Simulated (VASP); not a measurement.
# LuHg3 (P1) in VASP: further runs

The runs below take LuHg3 through single point, with PBE.

Everything below comes from runs of VASP 6.6.1. Logs are shortened: lines on timing, memory, paths and dates and some standing lists are left out, and cuts for length are marked.

## 1. The cell of the first run

The typed cell holds 8 atoms: a = 6.594 Å, b = 6.576 Å, c = 4.975 Å, α = 89.32°, β = 91.00°, γ = 112.55°.

## 2. Single point, PBE

INCAR

```
SYSTEM = LuHg3
ALGO = Fast
EDIFF = 1E-7
ENCUT = 520
GGA = PE
ISIF = 2
ISMEAR = -1
LASPH = .True.
LCHARG = .True.
LELF = .True.
LREAL = .False.
LVHAR = .True.
LWAVE = .False.
NBANDS = 71
NELM = 100
PREC = Accurate
SIGMA = 0.05
```

KPOINTS

```
k-points
0
Gamma
  3 3 3
  0 0 0
```

POSCAR

```
LuHg3
1.0
    3.6643600000      5.4820210000      0.0578890000
    3.6479790000     -5.4709000000     -0.0389760000
   -0.0126380000     -0.0439420000     -4.9749840000
Hg Lu
6 2
Direct
    0.3065195511      0.1185091307      0.7484414218
    0.6988592426      0.8803869879      0.2507594596
    0.1252335378      0.3172307865      0.2425236457
    0.8762842335      0.6872867363      0.7460417019
    0.8232288895      0.1748731793      0.7596691849
    0.1842665199      0.8210537154      0.2658313303
    0.3555056045      0.6239509929      0.7371922704
    0.6341916174      0.3583943286      0.2460341463
```

Potentials or basis: VASP PAW PBE potentials, release 64 (Hg, Lu).

On the command line:

```console
> cat potpaw_PBE.64/Hg/POTCAR potpaw_PBE.64/Lu/POTCAR > POTCAR
> mpirun -np 1 vasp_std > vasp.out
```

OUTCAR:

```text
SYSTEM = LuHg3
   EDIFF = 1E-7
   ENCUT = 520
   GGA = PE
   ISIF = 2
   ISMEAR = -1
   LASPH = .True.
   LREAL = .False.
   NELM = 100
   PREC = Accurate

 ion  position               nearest neighbor table
   1  0.307  0.119  0.748-   6 3.01   6 3.14   4 3.15   7 3.21   3 3.24   3 3.25   8 3.25   5 3.28
                             8 3.30   5 3.35   7 3.39
   2  0.699  0.880  0.251-   5 3.02   5 3.11   3 3.16   4 3.16   4 3.26   6 3.27   8 3.29   7 3.32
                             8 3.33   6 3.37   7 3.39
   3  0.125  0.317  0.243-   5 3.01   2 3.16   7 3.17   5 3.19   6 3.19   7 3.22   1 3.24   1 3.25
                             8 3.26   8 3.35   6 3.43
   4  0.876  0.687  0.746-   6 3.06   1 3.15   2 3.16   6 3.18   5 3.25   2 3.26   8 3.28   8 3.28
                             7 3.30   7 3.34   5 3.36
   5  0.823  0.175  0.760-   3 3.01   2 3.02   2 3.11   3 3.19   8 3.19   8 3.24   4 3.25   1 3.28
                             1 3.35   4 3.36   7 3.62   7 3.75
   6  0.184  0.821  0.266-   1 3.01   4 3.06   7 3.07   1 3.14   4 3.18   3 3.19   2 3.27   7 3.34
                             2 3.37   3 3.43   8 3.64   8 3.74
   7  0.356  0.624  0.737-   6 3.07   3 3.17   1 3.21   3 3.22   4 3.30   2 3.32   4 3.34   6 3.34
                             2 3.39   1 3.39   5 3.62   5 3.75
   8  0.634  0.358  0.246-   5 3.19   5 3.24   1 3.25   3 3.26   4 3.28   4 3.28   2 3.29   1 3.30
                             2 3.33   3 3.35   6 3.64   6 3.74

  LATTYP: Found a triclinic cell.
 ALAT       =     6.5941974182
 B/A-ratio  =     0.9971970421
 C/A-ratio  =     0.7544806127
 COS(alpha) =     0.0118660772
 COS(beta)  =     0.0175325623
 COS(gamma) =     0.3834349516

  Lattice vectors:

 A1 = (   3.6643600000,   5.4820210000,   0.0578890000)
 A2 = (  -3.6479790000,   5.4709000000,   0.0389760000)
 A3 = (   0.0126380000,   0.0439420000,   4.9749840000)

Analysis of symmetry for initial positions (statically):
=====================================================================
 Subroutine PRICEL returns:
 Original cell was already a primitive cell.

 Routine SETGRP: Setting up the symmetry group for a
 triclinic supercell.

 Subroutine GETGRP returns: Found  1 space group operations
 (whereof  1 operations were pure point group operations)
 out of a pool of  2 trial point group operations.

The static configuration has the point symmetry C_1 .

Analysis of symmetry for dynamics (positions and initial velocities):
=====================================================================
 Subroutine PRICEL returns:
 Original cell was already a primitive cell.

 Routine SETGRP: Setting up the symmetry group for a
 triclinic supercell.

 Subroutine GETGRP returns: Found  1 space group operations
[... 114 lines left out ...]
   PSTRESS=    0.0 pullay stress
   NELECT =     122.0000    total number of electrons
   NUPDOWN=      -1.0000    fix difference up-down
   EMIN   =  10.00;   EMAX   =-10.00  energy-range for DOS
   EFERMI =   0.00;   METHOD = LEGACY
   ISMEAR =    -1;   SIGMA  =   0.05  broadening in eV -4-tet -1-fermi 0-gaus
   EFERMI_NEDOS =   21; number of points for ismear=-14 and -15
   IALGO  =     68    algorithm
   IMIX   =      4    mixing-type and parameters
     AMIX     =   0.40;   BMIX     =  1.00
     AMIX_MAG =   1.60;   BMIX_MAG =  1.00
  volume/ion in A,a.u.               =      24.90       168.04
  Fermi-wavevector in a.u.,A,eV,Ry     =   1.390245  2.627182 26.297087  1.932781
  Thomas-Fermi vector in A             =   2.514199
   LORBIT       =      0    0 simple, 1 ext, 2 COOP (PROOUT), +10 PAW based schemes
   GGA     = PE    functional components
   LHFCALC =     F    Hartree Fock is set to
   AEXX    =    0.0000 exact exchange contribution
   IVDW    =     0    specifies the selected vdW correction
   LEPSILON=     F    determine dielectric tensor
   LRPA    =     F    only Hartree local field effects (RPA)
 non-spin polarized calculation
 RMM-DIIS sequential band-by-band and
  energy-cutoff  :      520.00
  volume of cell :      199.21
 maximum number of plane-waves:      5379
 NGX is ok and might be reduce to    50
   NGX = 25   NGY = 25   NGZ = 19

 number of electron     121.9999997 magnetization

 Free energy of the ion-electron system (eV)
  ---------------------------------------------------
  ext. energy  EPLUGINS =         0.00000000
  ---------------------------------------------------
  free energy    TOTEN  =       -11.82825651 eV

  energy without entropy =      -11.79344650  energy(sigma->0) =      -11.81085151

 E-fermi :   3.0037     XC(G=0): -10.8396

 val. band max:        2.9869264130   @ k =  -0.3333  -0.0000   0.3333
 cond. band min:       3.0157124125   @ k =   0.3333   0.0000   0.3333
 fundamental gap:      0.0287859995
 Fermi energy:         3.0036922306

 k-point     1 :       0.0000    0.0000    0.0000
  band No.  band energies     occupation
      1     -54.3846      2.00000
      2     -54.3634      2.00000
      3     -25.0300      2.00000
      4     -25.0221      2.00000
      5     -25.0034      2.00000
      6     -24.9986      2.00000
[... 1025 lines left out ...]
     70       6.2791      0.00000
     71       6.5190      0.00000

------------------------ aborting loop because EDIFF is reached ----------------------------------------

  FORCE on cell =-STRESS in cart. coord.  units (eV):
  Direction    XX          YY          ZZ          XY          YZ          ZX
  --------------------------------------------------------------------------------------
  -------------------------------------------------------------------------------------
  Total       -4.2590159     -2.7259465     -3.5266782     -0.3372777     -0.4322355     -0.1677653
  in kB      -34.2538675    -21.9238935    -28.3639158     -2.7126135     -3.4763281     -1.3492816
  external PRESSURE =     -28.1805589 kB  Pullay stress =       0.0000000 kB

 VOLUME and BASIS-vectors are now :
 -----------------------------------------------------------------------------
  energy-cutoff  :      520.00
  volume of cell :      199.21
      direct lattice vectors                 reciprocal lattice vectors
     3.664360000  5.482021000  0.057889000     0.136619568  0.091105706 -0.001151755
     3.647979000 -5.470900000 -0.038976000     0.136893128 -0.091508654  0.000460508
    -0.012638000 -0.043942000 -4.974984000     0.000517233  0.001777023 -0.201022681

 POSITION                                       TOTAL-FORCE (eV/Angst)
 -----------------------------------------------------------------------------------
      1.54606      0.99911     -3.71036         0.391126     -0.014858     -0.101177
      5.76934     -0.99637     -1.24138        -0.457577      0.052094     -0.027640
      1.61309     -1.05966     -1.21167         0.326742      0.116289     -0.129877
      5.70880      1.01095     -3.68761        -0.427780     -0.036217     -0.146162
      3.64494      3.52286     -3.73850         0.002363     -0.301410      0.254427
      3.66705     -3.49343     -1.34384         0.035537      0.134980      0.429459
      3.56954     -1.49708     -3.67126         0.138583     -0.016798     -0.214361
      3.62821      1.50510     -1.20127        -0.008993      0.065920     -0.064668
 -----------------------------------------------------------------------------------
    total drift:                                0.000355     -0.000238      0.000623

  FREE ENERGIE OF THE ION-ELECTRON SYSTEM (eV)
  ---------------------------------------------------
  free  energy   TOTEN  =       -11.8282565129 eV

  energy  without entropy=      -11.7934465028  energy(sigma->0) =      -11.81085151
```

OSZICAR:

```text
N       E                     dE             d eps       ncg     rms          rms(c)
DAV:   1     0.132282171811E+04    0.13228E+04   -0.51788E+04  3216   0.493E+03
DAV:   2     0.208750379677E+03   -0.11141E+04   -0.10636E+04  2644   0.105E+03
DAV:   3     0.903469983997E+01   -0.19972E+03   -0.19305E+03  2178   0.237E+02
[... 28 lines left out ...]
RMM:  32    -0.118282560462E+02   -0.21737E-06   -0.23268E-06  1827   0.282E-03    0.179E-03
RMM:  33    -0.118282562438E+02   -0.19759E-06   -0.18332E-06  1806   0.266E-03    0.184E-03
RMM:  34    -0.118282563665E+02   -0.12268E-06   -0.12001E-06  1671   0.240E-03    0.195E-03
RMM:  35    -0.118282564530E+02   -0.86526E-07   -0.10986E-06  1763   0.243E-03    0.199E-03
RMM:  36    -0.118282565129E+02   -0.59910E-07   -0.67427E-07  1545   0.210E-03
   1 F= -.11828257E+02 E0= -.11810852E+02  d E =-.348100E-01
```

stdout:

```text
POSCAR found type information on POSCAR HgLu
[... 20 lines left out ...]
 num prob  num prob  num prob  num prob  num prob  num prob  num prob  num prob  num prob  num prob  num prob  num prob  num prob  num prob  num prob  num prob  num prob  num prob  num prob  num prob  num prob  num prob  num prob  num prob  num prob  num prob  num prob  num prob  num prob  num prob  num prob  num prob  num prob  num prob  num prob  num prob  num prob  num prob  num prob  num prob  num prob  num prob  num prob  num prob  num prob  num prob  num prob  num prob  num prob  num prob  num prob  num prob  num prob  num prob  num prob  num prob  num prob  num prob  num prob  num prob  num prob  num prob  num prob  num prob  num prob  num prob  num prob  num prob  num prob  num prob  num prob  num prob  num prob  num prob  num prob  num prob  num prob  num prob  num prob  num prob  num prob  num prob  num prob  num prob  num prob  num prob  num prob  num prob  num prob  num prob  num prob  num
```

Run time: 7.9 min. Hardware: 1 thread of Intel Xeon 6975P-C (Granite Rapids), shared host; peak memory 0.4 GiB.

What came out:

```
Free energy            : -11.8283 eV
Pressure               : -2.8 GPa
Largest force          : 0.461 eV/Å
Band gap on the k mesh : zero (bands 61 and 62 overlap by 1.36 eV)
```

Forces on the atoms (eV/Å):
```
Hg   0.391 -0.015 -0.101
Hg  -0.458  0.052 -0.028
Hg   0.327  0.116 -0.130
Hg  -0.428 -0.036 -0.146
Hg   0.002 -0.301  0.254
Hg   0.036  0.135  0.429
Lu   0.139 -0.017 -0.214
Lu  -0.009  0.066 -0.065
```

Caveat: the k points lie up to 0.42 Å⁻¹ apart, too coarse for converged energies and pressures of a metal; spin-orbit coupling is left out, which moves the levels of the heavy elements.

## 3. Single point, PBE

INCAR

```
ALGO     = Fast           # electronic algorithm
EDIFF    = 1E-6           # SCF threshold, eV
ENCUT    = 520            # plane-wave cutoff, eV
GGA      = PE             # functional
ISIF     = 2              # what is computed and relaxed
ISMEAR   = -1             # smearing method
LASPH    = True           # aspherical terms in the spheres
LCHARG   = False          # write CHGCAR
LREAL    = False          # projectors in reciprocal space
LWAVE    = False          # write WAVECAR
NBANDS   = 71             # bands
NELM     = 100            # most SCF steps
PREC     = Accurate       # precision mode
SIGMA    = 0.05           # smearing width, eV
```

KPOINTS

```
k-points
0
Gamma
  3 3 3
```

POSCAR

```
LuHg3
1.0
    3.6643600000      5.4820210000      0.0578890000
    3.6479790000     -5.4709000000     -0.0389760000
   -0.0126380000     -0.0439420000     -4.9749840000
Hg Lu
6 2
Direct
    0.3095151243      0.1209048279      0.7481495688
    0.6985848376      0.8763087991      0.2511023887
    0.1296740902      0.3213931559      0.2417338596
    0.8759418225      0.6877492772      0.7487812384
    0.8209995945      0.1734451136      0.7597093074
    0.1868598255      0.8215499995      0.2689362208
    0.3492253780      0.6271806782      0.7353576039
    0.6322366017      0.3528596230      0.2419693185
```

Potentials or basis: VASP PAW PBE potentials, release 64 (Hg, Lu).

On the command line:

```console
> cat potpaw_PBE.64/Hg/POTCAR potpaw_PBE.64/Lu/POTCAR > POTCAR
> mpirun -np 1 vasp_std > vasp.out
```

Run time: 5.8 min. Hardware: 1 thread of Intel Xeon 6975P-C (Granite Rapids), shared host; peak memory 0.4 GiB.

It converged, with:

- Free energy: -11.8399 eV
- Pressure: -2.7 GPa
- Largest force: 0.536 eV/Å
- Band gap on the k mesh: zero (bands 61 and 62 overlap by 1.34 eV)

Forces on the atoms (eV/Å):
```
Hg   0.356 -0.071 -0.108
Hg  -0.393  0.065 -0.025
Hg   0.190  0.118 -0.113
Hg  -0.425 -0.039 -0.118
Hg   0.044 -0.243  0.260
Hg   0.036  0.019  0.534
Lu   0.149  0.118 -0.306
Lu   0.043  0.033 -0.124
```

Stress tensor (GPa, compression positive):
```
-3.52 -0.25 -0.15
-0.25 -1.99 -0.43
-0.15 -0.43 -2.66
```

Levels at points of the mesh, in eV from the Fermi level:
| k point | band 58 | band 59 | band 60 | band 61 | band 62 | band 63 | band 64 | band 65 |
| --- | --- | --- | --- | --- | --- | --- | --- | --- |
| (0.00, 0.00, 0.00) | -2.60 | -2.19 | -0.91 | 0.69 | 0.92 | 1.13 | 1.52 | 1.70 |

Caveat: the k points lie up to 0.42 Å⁻¹ apart, too coarse for converged energies and pressures of a metal; spin-orbit coupling is left out, which moves the levels of the heavy elements.
